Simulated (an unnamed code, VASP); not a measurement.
## SiC: VASP beside the unnamed code

```
C Si
1.0
     3.09121    0.00000    0.00000
    -1.54561    2.67707    0.00000
     0.00000    0.00000   28.00000
C Si
1 1
Direct
  0.33333 0.66667 0.50000
  0.66667 0.33333 0.50000
```

Alike in both runs: functional PBE; dispersion D3(BJ); k mesh 9 × 9 × 1; occupations gaussian, width 0.1 eV; no spin polarisation.

The unnamed code relaxed the structure, and its values are those at the end. VASP's run is a single point on that final structure, the one shown.

```csv
,VASP,unnamed code
version,VASP 6.6.1,unnamed code
potentials or method,"VASP PAW PBE potentials, release 64 (C, Si), cutoff 520 eV","scalar-relativistic, plane waves, PAW"
valence electrons in the cell,8,8
```

|  | VASP | unnamed code | unnamed code less VASP |
| --- | --- | --- | --- |
| gap on the k mesh at the Fermi level (eV) | 2.57 | 2.58 | +0.010 |
| least direct gap on the mesh (eV) | 2.57 | 2.58 | +0.010 |

Run times:

|  | VASP | unnamed code |
| --- | --- | --- |
| wall time | not given | 23 s |
| run on | 1 core | 1 thread |
| processor | Intel Xeon Platinum 8559C (Emerald Rapids) | Intel Xeon 6975P-C (Granite Rapids) |
| launch command | `mpirun -np 1 vasp_std > vasp.out` | `dft run input.yaml --threads 1 --pin off --max-ram 3072MiB --backend cpu --events-out ev --progress --plain --runs-dir out` |

Each run was timed once on a host shared with other jobs, which can slow it. The unnamed code's time covers its whole relaxation, of 10 steps. The unnamed code was a development build. These times show the scale of the cost.
